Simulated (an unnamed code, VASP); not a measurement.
# Two plane-wave programs on TiTe2

```
Ti Te
1.0
     0.00000    3.44254    3.44254
     3.44254    0.00000    3.44254
     3.44254    3.44254    0.00000
Ti Te
1 2
Cartesian
  0.0000 0.0000 0.0000
  1.7213 1.7213 1.7213
  5.1638 5.1638 5.1638
```

Alike in both runs: functional PBE; k mesh 10 × 10 × 10; occupations gaussian, width 0.1 eV; no spin polarisation.

The unnamed code relaxed the structure, and its values are those at the end. VASP's run is a single point on that final structure, the one shown.

|  | VASP | unnamed code |
| --- | --- | --- |
| version | VASP 6.6.1 | unnamed code |
| potentials or method | VASP PAW PBE potentials, release 64 (Ti_sv, Te) | scalar-relativistic, plane waves, PAW |
| plane-wave cutoff (eV) | 520 | 420 |
| valence electrons in the cell | 24 | 44 |

|  | VASP | unnamed code | unnamed code less VASP |
| --- | --- | --- | --- |
| gap on the k mesh at the Fermi level (eV) | none | none | - |
| pressure (GPa) | 0.0 | 0.0 | -0.05 |

A gap of «none» marks a metal or a gap that the smearing closes. VASP's potentials hold 24 valence electrons a cell and the unnamed code's 44, so a difference there can come from the potentials and not from the codes.

Spin-orbit coupling is off throughout.

Run times:

|  | unnamed code | VASP |
| --- | --- | --- |
| wall time | 13 s | not given |
| run on | 1 thread | 1 core |
| processor | Intel Xeon Platinum 8488C (Sapphire Rapids) | Intel Xeon 8259CL |
| launch command | `dft run input.yaml --threads 1 --pin off --max-ram 2560MiB --backend cpu --events-out ev --progress --plain --runs-dir out` | `mpirun -np 1 vasp_std > vasp.out` |

Each run was timed once on a shared host, so it is rough. The unnamed code's time covers its whole relaxation, of 4 steps. The unnamed code was a development build. These times show the scale of the cost.
